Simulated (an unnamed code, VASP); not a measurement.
# One calculation of HfSnO4, two programs

```
Hf Sn O
1.0
     4.96023    0.00000    0.00000
     0.00000    3.35747    0.00000
     0.00000    0.00000    5.04164
Hf Sn O
1 1 4
Cartesian
  2.4801 1.6787 2.5208
  0.0000 0.0000 0.0000
  1.4477 0.0000 1.6186
  3.9278 1.6787 0.9022
  1.0324 1.6787 4.1394
  3.5126 0.0000 3.4231
```

Alike in both runs: task relaxation of cell and atoms; functional PBE; k mesh 4 × 6 × 4; occupations gaussian, width 0.1 eV; no spin polarisation.

```csv
,VASP,unnamed code
version,VASP 6.6.1,unnamed code
potentials or method,"VASP PAW PBE potentials, release 64 (Hf_pv, Sn_d, O)","scalar-relativistic, plane waves, PAW"
plane-wave cutoff (eV),600,420
valence electrons in the cell,48,64
```

|  | VASP | unnamed code | unnamed code less VASP |
| --- | --- | --- | --- |
| gap on the k mesh at the Fermi level, each at its own relaxed structure (eV) | 2.16 | 2.16 | 0.000 |
| relaxed volume (Å³/atom) | 12.66 | 12.75 | +0.082 |
| relaxed length of the cell vector where the two differ most in proportion (Å) | 4.846 | 4.868 | +0.0216 |

VASP's potentials hold 48 valence electrons a cell and the unnamed code's 64, so a difference there can come from the potentials and not from the codes.

Spin-orbit coupling is off throughout.

Run times:

- unnamed code: 30 s of wall time on 1 thread of an Intel Xeon 6975P-C (Granite Rapids), started by `dft run input.yaml --threads 1 --pin off --max-ram 2560MiB --backend cpu --events-out ev --progress --plain --runs-dir out`.

Each run was timed once on a shared host, so it is rough. The unnamed code's time covers its whole relaxation, of 8 steps. The unnamed code was a development build.
